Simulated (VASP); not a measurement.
# Ba (P-1) in VASP: single point with LDA

Aim: the single point of Ba with LDA.

Everything below comes from runs of VASP 6.6.1. Logs are shortened: lines on timing, memory, paths and dates and some standing lists are left out, and cuts for length are marked.

## Step 1: The cell of the first run

The typed cell holds 1 atom: a = 4.403 Å, b = 4.494 Å, c = 4.434 Å, α = 60.43°, β = 62.11°, γ = 60.00°.

## Step 2: Single point, LDA

INCAR

```
PREC = Accurate
ENCUT = 500
EDIFF = 1E-6
ISMEAR = -1
SIGMA = 0.15
LREAL = False
LASPH = True
NELM = 120
ALGO = Normal
ISIF = 2
LWAVE = False
LCHARG = False
GGA = CA
NBANDS = 11
GGA_COMPAT = False
```

KPOINTS

```
regular mesh
0
Gamma
  4 4 4
```

POSCAR

```
Ba
1.0
   -0.0285223038      3.0526152827      3.1735430619
    3.1726146145     -0.0370879799      3.1820987547
    3.1900055327      3.0785718769     -0.0544788980
Ba
1
Direct
    0.0000000000      0.0000000000      0.0000000000
```

Potentials or basis: VASP PAW LDA potentials, release 64 (Ba_sv).

The run is started by

```console
cat potpaw_LDA.64/Ba_sv/POTCAR > POTCAR
mpirun -np 1 vasp_std > vasp.out
```

OUTCAR:

```text
PREC = Accurate
   ENCUT = 500
   EDIFF = 1E-6
   ISMEAR = -1
   LREAL = False
   LASPH = True
   NELM = 120
   ISIF = 2
   GGA = CA

 ion  position               nearest neighbor table
   1  0.000  0.000  0.000-

  LATTYP: Found a triclinic cell.
 ALAT       =     4.4925575889
 B/A-ratio  =     1.4269366672
 C/A-ratio  =     0.9903049015
 COS(alpha) =     0.0035993984
 COS(beta)  =     0.4802268637
 COS(gamma) =     0.7272257194

  Lattice vectors:

 A1 = (   0.0173909182,   3.1156598568,  -3.2365776527)
 A2 = (   0.0459132220,   0.0630445741,  -6.4101207146)
 A3 = (  -3.2011369183,   3.0897032626,  -0.0085556928)

Analysis of symmetry for initial positions (statically):
=====================================================================
 Subroutine PRICEL returns:
 Original cell was already a primitive cell.

 Routine SETGRP: Setting up the symmetry group for a
 triclinic supercell.

 Subroutine GETGRP returns: Found  2 space group operations
 (whereof  2 operations were pure point group operations)
 out of a pool of  2 trial point group operations.

The static configuration has the point symmetry S_2 .

Analysis of symmetry for dynamics (positions and initial velocities):
=====================================================================
 Subroutine PRICEL returns:
 Original cell was already a primitive cell.

 Routine SETGRP: Setting up the symmetry group for a
 triclinic supercell.

 Subroutine GETGRP returns: Found  2 space group operations
 (whereof  2 operations were pure point group operations)
 out of a pool of  2 trial point group operations.

The dynamic configuration has the point symmetry S_2 .

 Subroutine INISYM returns: Found  2 space group operations
 (whereof  2 operations are pure point group operations),
 and found     1 'primitive' translations

----------------------------------------------------------------------------------------

                                     Primitive cell

  volume of cell :      63.1656

  direct lattice vectors                    reciprocal lattice vectors
    -0.028522304  3.052615283  3.173543062    -0.155057365  0.163439356  0.156500139
     3.172614615 -0.037087980  3.182098755     0.157305174 -0.160246369  0.155553970
     3.190005533  3.078571877 -0.054478898     0.155645095  0.160834091 -0.153306647

  length of vectors
     4.403481481  4.493618975  4.433588620     0.274312783  0.273168179  0.271285695

  position of ions in fractional coordinates (direct lattice)
     0.000000000  0.000000000  0.000000000

  ion indices of the primitive-cell ions
   primitive index   ion index
                 1           1

----------------------------------------------------------------------------------------

 KPOINTS: regular mesh

Automatic generation of k-mesh.
 Grid dimensions read from file:
 generate k-points for:    4    4    4

 Generating k-lattice:

  Cartesian coordinates                     Fractional coordinates (reciprocal lattice)
    -0.038764341  0.040859839  0.039125035     0.250000000 -0.000000000 -0.000000000
     0.039326293 -0.040061592  0.038888492    -0.000000000  0.250000000 -0.000000000
     0.038911274  0.040208523 -0.038326662     0.000000000  0.000000000  0.250000000

  Length of vectors
     0.068578196  0.068292045  0.067821424

  Shift w.r.t. Gamma in fractional coordinates (k-lattice)
     0.000000000  0.000000000  0.000000000

 Subroutine IBZKPT returns following result:
 ===========================================

 Found     36 irreducible k-points:

 Following reciprocal coordinates:
            Coordinates               Weight
  0.000000  0.000000  0.000000      1.000000
  0.250000  0.000000 -0.000000      2.000000
  0.500000  0.000000 -0.000000      1.000000
  0.000000  0.250000  0.000000      2.000000
  0.250000  0.250000  0.000000      2.000000
  0.500000  0.250000  0.000000      2.000000
[... 16 lines left out ...]
 -0.000000 -0.250000  0.250000      2.000000
  0.250000 -0.250000  0.250000      2.000000
 [... further k-points ...]
   k-points           NKPTS =     36   k-points in BZ     NKDIM =     36   number of bands    NBANDS=     11
   number of dos      NEDOS =    301   number of ions     NIONS =      1
   total plane-waves  NPLWV =  36864
   dimension x,y,z NGX =    32 NGY =   36 NGZ =   32
   dimension x,y,z NGXF=    64 NGYF=   72 NGZF=   64
   ions per type =               1
   NGX,Y,Z   is equivalent  to a cutoff of  12.08, 13.32, 12.00 a.u.
   NGXF,Y,Z  is equivalent  to a cutoff of  24.16, 26.64, 24.00 a.u.
 SYSTEM =  unknown system
   PREC   = accura    normal or accurate (medium, high low for compatibility)
   ISTART =      0    job   : 0-new  1-cont  2-samecut
   ICHARG =      2    charge: 1-file 2-atom 10-const
   ISPIN  =      1    spin polarized calculation?
   LNONCOLLINEAR =      F non collinear calculations
   LSORBIT =      F    spin-orbit coupling
   LASPH  =      T    aspherical Exc in radial PAW
   ENCUT  =  500.0 eV  36.75 Ry    6.06 a.u.   8.03  8.19  8.08*2*pi/ulx,y,z
   NELM   =    120;   NELMIN=  2; NELMDL= -5     # of ELM steps
   EDIFF  = 0.1E-05   stopping-criterion for ELM
   LREAL  =      F    real-space projection
[... 7 lines left out ...]
   TEBEG  =    0.0;   TEEND  =   0.0 temperature during run
   PSTRESS=    0.0 pullay stress
   NELECT =      10.0000    total number of electrons
   NUPDOWN=      -1.0000    fix difference up-down
   EMIN   =  10.00;   EMAX   =-10.00  energy-range for DOS
   EFERMI =   0.00;   METHOD = LEGACY
   ISMEAR =    -1;   SIGMA  =   0.15  broadening in eV -4-tet -1-fermi 0-gaus
   EFERMI_NEDOS =   21; number of points for ismear=-14 and -15
   IALGO  =     38    algorithm
   IMIX   =      4    mixing-type and parameters
     AMIX     =   0.40;   BMIX     =  1.00
     AMIX_MAG =   1.60;   BMIX_MAG =  1.00
  volume/ion in A,a.u.               =      63.17       426.26
  Fermi-wavevector in a.u.,A,eV,Ry     =   0.885621  1.673581 10.671380  0.784324
  Thomas-Fermi vector in A             =   2.006679
   LORBIT       =      0    0 simple, 1 ext, 2 COOP (PROOUT), +10 PAW based schemes
   GGA     = CA    functional components
   LHFCALC =     F    Hartree Fock is set to
   AEXX    =    0.0000 exact exchange contribution
   IVDW    =     0    specifies the selected vdW correction
   LEPSILON=     F    determine dielectric tensor
   LRPA    =     F    only Hartree local field effects (RPA)
 non-spin polarized calculation
  energy-cutoff  :      500.00
  volume of cell :       63.17
 maximum number of plane-waves:      1622
   NGX = 17   NGY = 17   NGZ = 17

 number of electron      10.0000000 magnetization

 number of electron       9.9999999 magnetization

 Free energy of the ion-electron system (eV)
  ---------------------------------------------------
  ext. energy  EPLUGINS =         0.00000000
  ---------------------------------------------------
  free energy    TOTEN  =        -2.25949724 eV

  energy without entropy =       -2.14994181  energy(sigma->0) =       -2.20471952

 E-fermi :   1.4159     XC(G=0):  -7.6051

 val. band max:        1.3743597475   @ k =   0.5000  -0.2500   0.2500
 cond. band min:       1.4529933714   @ k =  -0.2500   0.5000   0.2500
 fundamental gap:      0.0786336238
 Fermi energy:         1.4158659993

 k-point     1 :       0.0000    0.0000    0.0000
  band No.  band energies     occupation
      1     -27.3823      2.00000
      2     -12.3574      2.00000
      3     -12.3516      2.00000
      4     -12.3421      2.00000
      5      -1.3359      2.00000
      6       3.0329      0.00004
      7       3.1379      0.00002
      8       3.3440      0.00001
      9       4.5545      0.00000
     10       4.8863      0.00000
     11       7.5061      0.00000

 k-point     2 :       0.2500    0.0000   -0.0000
  band No.  band energies     occupation
      1     -27.3618      2.00000
      2     -12.5928      2.00000
      3     -12.3885      2.00000
      4     -12.3759      2.00000
      5      -0.3766      1.99999
      6       2.4305      0.00231
      7       3.2633      0.00001
      8       3.4314      0.00000
      9       4.6323      0.00000
     10       4.7074      0.00000
     11       7.6679      0.00000

 k-point     3 :       0.5000    0.0000   -0.0000
  band No.  band energies     occupation
      1     -27.3412      2.00000
      2     -12.8201      2.00000
      3     -12.4262      2.00000
      4     -12.3988      2.00000
      5       0.4719      1.99631
      6       2.5851      0.00082
      7       2.9406      0.00008
      8       3.1277      0.00002
      9       5.7597      0.00000
     10       6.0620      0.00000
     11       7.3649      0.00000

 k-point     4 :       0.0000    0.2500    0.0000
  band No.  band energies     occupation
      1     -27.3626      2.00000
      2     -12.5912      2.00000
      3     -12.3894      2.00000
      4     -12.3695      2.00000
      5      -0.3854      1.99999
      6       2.4145      0.00257
      7       3.1476      0.00002
      8       3.5617      0.00000
      9       4.6189      0.00000
     10       4.7599      0.00000
     11       7.6722      0.00000
[... 239 lines left out ...]
 k-point    22 :      -0.2500    0.5000    0.2500
  band No.  band energies     occupation
      1     -27.3302      2.00000
      2     -12.6550      2.00000
      3     -12.6330      2.00000
      4     -12.5314      2.00000
      5       1.4530      0.87687
      6       2.1137      0.01890
      7       2.1694      0.01307
      8       3.7125      0.00000
      9       6.1562      0.00000
     10       6.8836      0.00000
     11       7.2821      0.00000

 k-point    23 :      -0.0000   -0.2500    0.2500
  band No.  band energies     occupation
      1     -27.3436      2.00000
      2     -12.6803      2.00000
      3     -12.5498      2.00000
      4     -12.4004      2.00000
      5       0.8346      1.95933
      6       2.1509      0.01478
      7       2.2861      0.00603
      8       3.8761      0.00000
      9       4.5494      0.00000
     10       6.3216      0.00000
     11       7.7396      0.00000

 k-point    24 :       0.2500   -0.2500    0.2500
  band No.  band energies     occupation
      1     -27.3336      2.00000
      2     -12.7305      2.00000
      3     -12.5397      2.00000
      4     -12.4847      2.00000
      5       1.0685      1.82031
      6       1.7402      0.20640
      7       2.6477      0.00054
      8       3.8422      0.00000
      9       5.8720      0.00000
     10       6.0037      0.00000
     11       6.9794      0.00000

 [... further k-points ...]

------------------------ aborting loop because EDIFF is reached ----------------------------------------

  FORCE on cell =-STRESS in cart. coord.  units (eV):
  Direction    XX          YY          ZZ          XY          YZ          ZX
  --------------------------------------------------------------------------------------
  -------------------------------------------------------------------------------------
  Total       -0.3981745     -0.3456877     -0.4024093      0.0116697      0.0724243      0.0445087
  in kB      -10.0995738     -8.7682636    -10.2069885      0.2959983      1.8370211      1.1289504
  external PRESSURE =      -9.6916086 kB  Pullay stress =       0.0000000 kB

 VOLUME and BASIS-vectors are now :
 -----------------------------------------------------------------------------
  energy-cutoff  :      500.00
  volume of cell :       63.17
      direct lattice vectors                 reciprocal lattice vectors
    -0.028522304  3.052615283  3.173543062    -0.155057365  0.163439356  0.156500139
     3.172614615 -0.037087980  3.182098755     0.157305174 -0.160246369  0.155553970
     3.190005533  3.078571877 -0.054478898     0.155645095  0.160834091 -0.153306647

 POSITION                                       TOTAL-FORCE (eV/Angst)
 -----------------------------------------------------------------------------------
      0.00000      0.00000      0.00000         0.000000     -0.000000      0.000000
 -----------------------------------------------------------------------------------
    total drift:                                0.000000      0.000000      0.000000

  FREE ENERGIE OF THE ION-ELECTRON SYSTEM (eV)
  ---------------------------------------------------
  free  energy   TOTEN  =        -2.2594972375 eV

  energy  without entropy=       -2.1499418060  energy(sigma->0) =       -2.20471952
```

Run time: 16 s. Hardware: 1 thread of Intel Xeon 8481C, shared host; peak memory 0.17 GiB.

Results:

- Free energy: -2.2595 eV
- Pressure: -1.0 GPa
- Band gap on the k mesh: zero (bands 5 and 6 overlap by 0.24 eV)

Caveat: the k points lie up to 0.43 Å⁻¹ apart; spin-orbit coupling is left out, which moves the levels of the heavy elements.

The gap in the log of VASP goes by the Fermi energy; the results here count the filled bands.